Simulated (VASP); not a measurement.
Here is a VASP 6.6.1 calculation.

The input INCAR:

```
SYSTEM = Tb2GeO
PREC = Accurate
ENCUT = 600
EDIFF = 1E-6
ISMEAR = 0
SIGMA = 0.15
LREAL = .FALSE.
LASPH = .TRUE.
NELM = 200
ALGO = Normal
ISIF = 2
LWAVE = .FALSE.
LCHARG = .FALSE.
GGA = PE
NBANDS = 27
GGA_COMPAT = .FALSE.
LMAXMIX = 6
```

The input KPOINTS:

```
Automatic mesh
0
G
  4 4 4
  0 0 0
```

The input POSCAR:

```
Tb2GeO
1.0
   -2.9205209669      2.9205209669      2.6042312952
    2.9205209669     -2.9205209669      2.6042312952
    2.9205209669      2.9205209669     -2.6042312952
Tb Ge O
2 1 1
Direct
    0.5000000000      0.5000000000      0.0000000000
    0.2500000000      0.7500000000      0.5000000000
    0.0000000000      0.0000000000      0.0000000000
    0.7500000000      0.2500000000      0.5000000000
```

Potentials or basis: VASP PAW PBE potentials, release 64 (Tb_3, Ge_d, O), 4f in core.

The run is started by

```console
$ cat potpaw_PBE.64/Tb_3/POTCAR potpaw_PBE.64/Ge_d/POTCAR potpaw_PBE.64/O/POTCAR > POTCAR
$ mpirun -np 1 vasp_std > vasp.out
```

Q: Estimate the pressure.

A: 0.2 GPa.

Q: Estimate the band gap on the k mesh.

A: Zero (bands 19 and 20 overlap by 0.69 eV).

Stress tensor (GPa, compression positive):
```
0.24 0.00 0.00
0.00 0.24 0.00
0.00 0.00 0.01
```

Caveat: the k points lie up to 0.40 Å⁻¹ apart, too coarse for converged energies and pressures of a metal; spin-orbit coupling is left out, which moves the levels of the heavy elements; the 4f electrons are frozen in the core, so they carry no moment and show no levels; the run has no spin polarisation. Spin polarisation is off, so any magnetic state and its effect on volume and gap are missing.

Cost: the PBE single point behind this (4 atoms in its input) took 18 s of wall time on one MPI rank of Intel Xeon 6975P-C (Granite Rapids). The host was shared with other jobs, which can slow a run.
